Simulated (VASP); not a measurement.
# TcN2 (Fm-3m) in VASP: further runs

TcN2 is run at these levels: PBE+D3(BJ); tasks: single point.

Program: VASP 6.6.1. These are calculated values, not measurements. Logs are shortened: lines on timing, memory, paths and dates and some standing lists are left out, and cuts for length are marked.

### 1 The cell of the first run

It takes space group Fm-3m (No. 225, cubic). Conventional cell: a = 4.845 Å, b = 4.845 Å, c = 4.845 Å, α = 90.00°, β = 90.00°, γ = 90.00°. Within 2.8 Å of Tc (site symmetry m-3m) lie 8 N at 2.10 Å. N (site symmetry -43m) has 4 Tc at 2.10 Å and 6 N at 2.42 Å within 2.8 Å.

### 2 Single point, PBE+D3(BJ)

INCAR

```
ALGO     = Normal         # electronic algorithm
EDIFF    = 1E-6           # SCF threshold, eV
ENCUT    = 600            # plane-wave cutoff, eV
GGA      = PE             # functional
GGA_COMPAT= F            
ISIF     = 2              # what is computed and relaxed
ISMEAR   = -1             # smearing method
IVDW     = 12             # dispersion correction
LASPH    = T              # aspherical terms in the spheres
LCHARG   = T              # write CHGCAR
LELF     = T              # ELF
LREAL    = F              # projectors in reciprocal space
LVHAR    = T            
LWAVE    = F              # write WAVECAR
NBANDS   = 18             # bands
NELM     = 120            # most SCF steps
PREC     = Accurate       # precision mode
SIGMA    = 0.1            # smearing width, eV
```

KPOINTS

```
k-points
0
Gamma
  8 8 8
```

POSCAR

```
TcN2
1.0
    0.0000000000      2.4226236126      2.4226236126
    2.4226236126      0.0000000000      2.4226236126
    2.4226236126      2.4226236126      0.0000000000
Tc N
1 2
Direct
    0.0000000000      0.0000000000      0.0000000000
    0.7500000000      0.7500000000      0.7500000000
    0.2500000000      0.2500000000      0.2500000000
```

Potentials or basis: VASP PAW PBE potentials, release 64 (Tc_pv, N).

Started as:

```console
$ cat potpaw_PBE.64/Tc_pv/POTCAR potpaw_PBE.64/N/POTCAR > POTCAR
$ mpirun -np 1 vasp_std > vasp.out
```

OUTCAR:

```text
EDIFF = 1E-6
   ENCUT = 600
   GGA = PE
   ISIF = 2
   ISMEAR = -1
   IVDW = 12
   LASPH = T
   LREAL = F
   NELM = 120
   PREC = Accurate
 IVDW          = 12

 ion  position               nearest neighbor table
   1  0.000  0.000  0.000-   2 2.10   2 2.10   2 2.10   2 2.10   3 2.10   3 2.10   3 2.10   3 2.10

   2  0.750  0.750  0.750-   1 2.10   1 2.10   1 2.10   1 2.10
   3  0.250  0.250  0.250-   1 2.10   1 2.10   1 2.10   1 2.10

  LATTYP: Found a face centered cubic cell.
 ALAT       =     4.8452472252

  Lattice vectors:

 A1 = (   0.0000000000,   2.4226236126,   2.4226236126)
 A2 = (   2.4226236126,   0.0000000000,   2.4226236126)
 A3 = (   2.4226236126,   2.4226236126,   0.0000000000)

Analysis of symmetry for initial positions (statically):
=====================================================================
 Subroutine PRICEL returns:
 Original cell was already a primitive cell.

 Routine SETGRP: Setting up the symmetry group for a
 face centered cubic supercell.

 Subroutine GETGRP returns: Found 48 space group operations
 (whereof 48 operations were pure point group operations)
 out of a pool of 48 trial point group operations.

The static configuration has the point symmetry O_h .

Analysis of symmetry for dynamics (positions and initial velocities):
=====================================================================
 Subroutine PRICEL returns:
 Original cell was already a primitive cell.

 Routine SETGRP: Setting up the symmetry group for a
 face centered cubic supercell.

 Subroutine GETGRP returns: Found 48 space group operations
 (whereof 48 operations were pure point group operations)
 out of a pool of 48 trial point group operations.

The dynamic configuration has the point symmetry O_h .

 Subroutine INISYM returns: Found 48 space group operations
 (whereof 48 operations are pure point group operations),
 and found     1 'primitive' translations

----------------------------------------------------------------------------------------

                                     Primitive cell

  volume of cell :      28.4373

  direct lattice vectors                    reciprocal lattice vectors
     0.000000000  2.422623613  2.422623613    -0.206387817  0.206387817  0.206387817
     2.422623613  0.000000000  2.422623613     0.206387817 -0.206387817  0.206387817
[... 83 lines left out ...]
   LSORBIT =      F    spin-orbit coupling
   LASPH  =      T    aspherical Exc in radial PAW
   ENCUT  =  600.0 eV  44.10 Ry    6.64 a.u.   6.84  6.84  6.84*2*pi/ulx,y,z
   NELM   =    120;   NELMIN=  2; NELMDL= -5     # of ELM steps
   EDIFF  = 0.1E-05   stopping-criterion for ELM
   LREAL  =      F    real-space projection
   EDIFFG = 0.1E-04   stopping-criterion for IOM
   NSW    =      0    number of steps for IOM
   IBRION =     -1    ionic relax: 0-MD 1-quasi-New 2-CG
   NFREE  =      0    steps in history (QN), initial steepest desc. (CG)
   ISIF   =      2    stress and relaxation
   ISYM   =      2    0-nonsym 1-usesym 2-fastsym
   POTIM  = 0.5000    time-step for ionic-motion
   TEBEG  =    0.0;   TEEND  =   0.0 temperature during run
   PSTRESS=    0.0 pullay stress
   NELECT =      23.0000    total number of electrons
   NUPDOWN=      -1.0000    fix difference up-down
   EMIN   =  10.00;   EMAX   =-10.00  energy-range for DOS
   EFERMI =   0.00;   METHOD = LEGACY
   ISMEAR =    -1;   SIGMA  =   0.10  broadening in eV -4-tet -1-fermi 0-gaus
   EFERMI_NEDOS =   21; number of points for ismear=-14 and -15
   IALGO  =     38    algorithm
   IMIX   =      4    mixing-type and parameters
     AMIX     =   0.40;   BMIX     =  1.00
     AMIX_MAG =   1.60;   BMIX_MAG =  1.00
  volume/ion in A,a.u.               =       9.48        63.97
  Fermi-wavevector in a.u.,A,eV,Ry     =   1.525298  2.882396 31.654436  2.326535
  Thomas-Fermi vector in A             =   2.633488
   LORBIT       =      0    0 simple, 1 ext, 2 COOP (PROOUT), +10 PAW based schemes
   GGA     = PE    functional components
   LHFCALC =     F    Hartree Fock is set to
   AEXX    =    0.0000 exact exchange contribution
   IVDW    =    12    specifies the selected vdW correction
   LEPSILON=     F    determine dielectric tensor
   LRPA    =     F    only Hartree local field effects (RPA)
 non-spin polarized calculation
  energy-cutoff  :      600.00
  volume of cell :       28.44
 maximum number of plane-waves:       960
   NGX = 13   NGY = 13   NGZ = 13

 number of electron      23.0000002 magnetization

 Free energy of the ion-electron system (eV)
  ---------------------------------------------------
  ext. energy  EPLUGINS =         0.00000000
  ---------------------------------------------------
  free energy    TOTEN  =       -24.71160621 eV

  energy without entropy =      -24.62510433  energy(sigma->0) =      -24.66835527

 E-fermi :   9.3271     XC(G=0): -12.9395

 val. band max:        9.2785951599   @ k =  -0.2500   0.5000   0.2500
 cond. band min:       9.3377716278   @ k =  -0.3750   0.3750   0.1250
 fundamental gap:      0.0591764679
 Fermi energy:         9.3271292664

 k-point     1 :       0.0000    0.0000    0.0000
  band No.  band energies     occupation
      1     -30.3183      2.00000
      2     -30.3183      2.00000
      3     -30.3183      2.00000
      4      -7.8862      2.00000
      5      -1.9016      2.00000
      6       2.0774      2.00000
[... 481 lines left out ...]
      5      -4.7005      2.00000
      6       2.6986      2.00000
[... 10 lines left out ...]
     17      20.2334      0.00000
     18      24.3384      0.00000

 [... further k-points ...]

------------------------ aborting loop because EDIFF is reached ----------------------------------------

 Edisp (eV)   -0.89701

 E8    (eV) :    -0.3404

  FORCE on cell =-STRESS in cart. coord.  units (eV):
  Direction    XX          YY          ZZ          XY          YZ          ZX
  --------------------------------------------------------------------------------------
  -------------------------------------------------------------------------------------
  Total      -0.49233    -0.49233    -0.49233     0.00000     0.00000    -0.00000
  in kB     -27.73824   -27.73824   -27.73824     0.00000     0.00000    -0.00000
  external pressure =      -27.74 kB  Pullay stress =        0.00 kB

 VOLUME and BASIS-vectors are now :
 -----------------------------------------------------------------------------
  energy-cutoff  :      600.00
  volume of cell :       28.44
      direct lattice vectors                 reciprocal lattice vectors
     0.000000000  2.422623613  2.422623613    -0.206387817  0.206387817  0.206387817
     2.422623613  0.000000000  2.422623613     0.206387817 -0.206387817  0.206387817
     2.422623613  2.422623613  0.000000000     0.206387817  0.206387817 -0.206387817

 POSITION                                       TOTAL-FORCE (eV/Angst)
 -----------------------------------------------------------------------------------
      0.00000      0.00000      0.00000         0.000000      0.000000      0.000000
      3.63394      3.63394      3.63394        -0.000000     -0.000000     -0.000000
      1.21131      1.21131      1.21131         0.000000      0.000000      0.000000
 -----------------------------------------------------------------------------------
    total drift:                               -0.000000     -0.000000      0.000000

  FREE ENERGIE OF THE ION-ELECTRON SYSTEM (eV)
  ---------------------------------------------------
  free  energy   TOTEN  =       -25.6086194251 eV

  energy  without entropy=      -25.5221175400  energy(sigma->0) =      -25.56536848
```

Wall time 29 s (1 thread of Intel Xeon (Emerald Rapids), shared host); peak memory 0.18 GiB.

What came out:

* Free energy: -25.6086 eV
* Pressure: -2.8 GPa
* Band gap on the k mesh: zero (an odd number of electrons rules out a gap without spin polarisation)
* Dispersion energy per atom: -0.299 eV

Caveat: an odd number of electrons without spin polarisation forces a metal; a magnetic or distorted state may lie lower.

### 3 Single point, PBE+D3(BJ)

This run uses another cell than the first one, of 10.26 Å³/atom.

INCAR

```
  PREC = Accurate
  ENCUT = 600
  EDIFF = 1E-6
  ISMEAR = -1
  SIGMA = 0.1
  LREAL = False
  LASPH = True
  NELM = 120
  ALGO = Normal
  ISIF = 2
  LWAVE = False
  LCHARG = False
  GGA = PE
  IVDW = 12
  NBANDS = 18
  GGA_COMPAT = False
```

KPOINTS

```
Automatic mesh
0
Gamma
  8 8 8
```

POSCAR

```
TcN2
1.0
    0.0000000000      2.4872571591      2.4872571591
    2.4872571591      0.0000000000      2.4872571591
    2.4872571591      2.4872571591      0.0000000000
Tc N
1 2
Direct
    0.0000000000      0.0000000000      0.0000000000
    0.7500000000      0.7500000000      0.7500000000
    0.2500000000      0.2500000000      0.2500000000
```

Potentials or basis: VASP PAW PBE potentials, release 64 (Tc_pv, N).

Started as:

```console
$ cat potpaw_PBE.64/Tc_pv/POTCAR potpaw_PBE.64/N/POTCAR > POTCAR
$ mpirun -np 1 vasp_std > vasp.out
```

It used 31 s of CPU time on 1 thread of Intel(R) Xeon(R) Processor (Emerald Rapids), on a shared host.

The run converged. Its results:

```yaml
Free_energy: -25.4167 eV
Pressure: -22.7 GPa
Band_gap_on_the_k_mesh: zero (an odd number of electrons rules out a gap without spin polarisation)
Dispersion_energy_per_atom: -0.276 eV
```

Levels at points of the mesh, in eV from the Fermi level:
```csv
k point,band 7,band 8,band 9,band 10,band 11,band 12,band 13,band 14,band 15,band 16
"(0.00, 0.00, 0.00)",-6.58,-6.58,-1.05,-1.05,0.21,0.21,0.21,5.69,5.69,5.69
"(0.50, 0.00, 0.00)",-5.56,-2.86,-2.38,-1.76,-1.76,-0.61,-0.61,2.21,5.22,5.22
"(0.50, 0.50, 0.00)",-4.04,-4.04,-2.74,-2.74,-0.21,0.25,1.24,2.34,4.40,4.40
```

Caveat: the cell stands under tension; an odd number of electrons without spin polarisation forces a metal; a magnetic or distorted state may lie lower.

### 4 Single point, PBE+D3(BJ)

This run uses another cell than the first one, of 9.74 Å³/atom.

INCAR

```
SYSTEM = TcN2
ALGO = Normal
EDIFF = 1E-6
ENCUT = 600
GGA = PE
GGA_COMPAT = .False.
ISIF = 2
ISMEAR = -1
IVDW = 12
LASPH = .True.
LCHARG = .False.
LREAL = .False.
LWAVE = .False.
NBANDS = 18
NELM = 120
PREC = Accurate
SIGMA = 0.1
```

KPOINTS

```
k-points
0
Gamma
  8 8 8
  0 0 0
```

POSCAR

```
TcN2
1.0
    0.0000000000      2.4445490000      2.4445490000
    2.4445490000      0.0000000000      2.4445490000
    2.4445490000      2.4445490000      0.0000000000
Tc N
1 2
Direct
    0.0000000000      0.0000000000      0.0000000000
    0.7500000000      0.7500000000      0.7500000000
    0.2500000000      0.2500000000      0.2500000000
```

Started as:

```console
$ cat potpaw_PBE.64/Tc_pv/POTCAR potpaw_PBE.64/N/POTCAR > POTCAR
$ mpirun -np 1 vasp_std > vasp.out
```

Run time: 18 s. Hardware: 1 thread of Intel Xeon 8481C, shared host; peak memory 0.18 GiB.

The run converged. Its results:

| Quantity | Value |
| --- | --- |
| Free energy | -25.5777 eV |
| Pressure | -10.4 GPa |
| Band gap on the k mesh | zero (an odd number of electrons rules out a gap without spin polarisation) |
| Dispersion energy per atom | -0.291 eV |

Levels at points of the mesh, in eV from the Fermi level:
| k point | band 8 | band 9 | band 10 | band 11 | band 12 | band 13 | band 14 | band 15 |
| --- | --- | --- | --- | --- | --- | --- | --- | --- |
| (0.00, 0.00, 0.00) | -7.01 | -1.16 | -1.16 | 0.17 | 0.17 | 0.17 | 6.10 | 6.10 |
| (0.50, 0.00, 0.00) | -2.98 | -2.53 | -1.88 | -1.88 | -0.66 | -0.66 | 2.50 | 5.58 |
| (0.50, 0.50, 0.00) | -4.28 | -2.92 | -2.92 | -0.23 | 0.28 | 1.26 | 2.67 | 4.66 |

Caveat: the cell stands under tension; an odd number of electrons without spin polarisation forces a metal; a magnetic or distorted state may lie lower.

### 5 Overview

```csv
cell,gap on the mesh (eV),pressure (GPa)
"a = 3.426 Å, angles 60.0°, 3 atoms",none,-2.8
"a = 3.518 Å, angles 60.0°, 3 atoms",none,-22.7
"a = 3.457 Å, angles 60.0°, 3 atoms",none,-10.4
```

Alike in all rows: task single point; level PBE+D3(BJ); potentials or basis VASP PAW PBE potentials, release 64 (Tc_pv, N); no spin polarisation; k mesh 8 × 8 × 8; cutoff (eV) 600; smearing fermi-dirac 0.1 eV.

Caveats: an odd number of electrons without spin polarisation forces a metal; a magnetic or distorted state may lie lower; the cell stands under tension (at least some runs).

Absolute energies hang on the potentials; compare differences alone.

The gap in the log of VASP goes by the Fermi energy; the results here count the filled bands.